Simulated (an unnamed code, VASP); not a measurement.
Ru: VASP beside the unnamed code

```
Ru
1.0
     2.13423   -3.69660    0.00000
    -4.26846    0.00000    0.00000
     0.00000    0.00000   -5.36393
Ru
6
Direct
  0.00000 0.00000 0.50000
  0.00000 0.00000 0.00000
  0.33333 0.66667 0.25000
  0.33333 0.66667 0.75000
  0.66667 0.33333 0.25000
  0.66667 0.33333 0.75000
```

Alike in both runs: functional PBE; k mesh 12 × 12 × 6; occupations gaussian, width 0.1 eV; no spin polarisation.

The unnamed code relaxed the structure, and its values are those at the end. VASP's run is a single point on that final structure, the one shown.

|  | VASP | unnamed code |
| --- | --- | --- |
| version | VASP 6.6.1 | unnamed code |
| potentials or method | VASP PAW PBE potentials, release 64 (Ru_pv) | scalar-relativistic, plane waves, PAW |
| plane-wave cutoff (eV) | 520 | 420 |
| valence electrons in the cell | 84 | 96 |

```tsv
	VASP	unnamed code	unnamed code less VASP
gap on the k mesh at the Fermi level (eV)	none	none	-
pressure (GPa)	0.0	0.0	+0.02
```

A gap of «none» marks a metal or a gap that the smearing closes. VASP's potentials hold 84 valence electrons a cell and the unnamed code's 96, so a difference there can come from the potentials and not from the codes.

Run times:

|  | VASP | unnamed code |
| --- | --- | --- |
| wall time | not given | 87 s |
| run on | 1 core | 1 thread |
| processor | Intel Xeon 6975P-C (Granite Rapids) | Arm Neoverse V2 |
| launch command | `mpirun -np 1 vasp_std > vasp.out` | `dft run input.yaml --threads 1 --pin off --max-ram 2560MiB --backend cpu --events-out ev --progress --plain --runs-dir out` |

Each run was timed once on a host shared with other jobs, which can slow it. The unnamed code's time covers its whole relaxation, of 4 steps. The unnamed code was a development build. These times show the scale of the cost.
